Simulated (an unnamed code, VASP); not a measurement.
# Rb: VASP beside the unnamed code

```
Rb
1.0
     4.90671    0.00000    0.00000
    -2.45335    4.24933    0.00000
     0.00000    0.00000    8.09091
Rb
2
Direct
  0.33333 0.66667 0.25000
  0.66667 0.33333 0.75000
```

Alike in both runs: task single point; functional LDA; k mesh 9 × 9 × 5; occupations fermi-dirac, width 0.1 eV; no spin polarisation.

```csv
,VASP,unnamed code
version,VASP 6.6.1,unnamed code
potentials or method,"VASP PAW LDA potentials, release 64 (Rb_sv), cutoff 520 eV","plane waves (420 eV) with PAW, scalar-relativistic"
valence electrons in the cell,18,18
```

|  | VASP | unnamed code | unnamed code less VASP |
| --- | --- | --- | --- |
| pressure (GPa) | -0.2 | -0.2 | 0.00 |

LDA's correlation is that of Perdew and Zunger in VASP and of Perdew and Wang (1992) in the unnamed code.
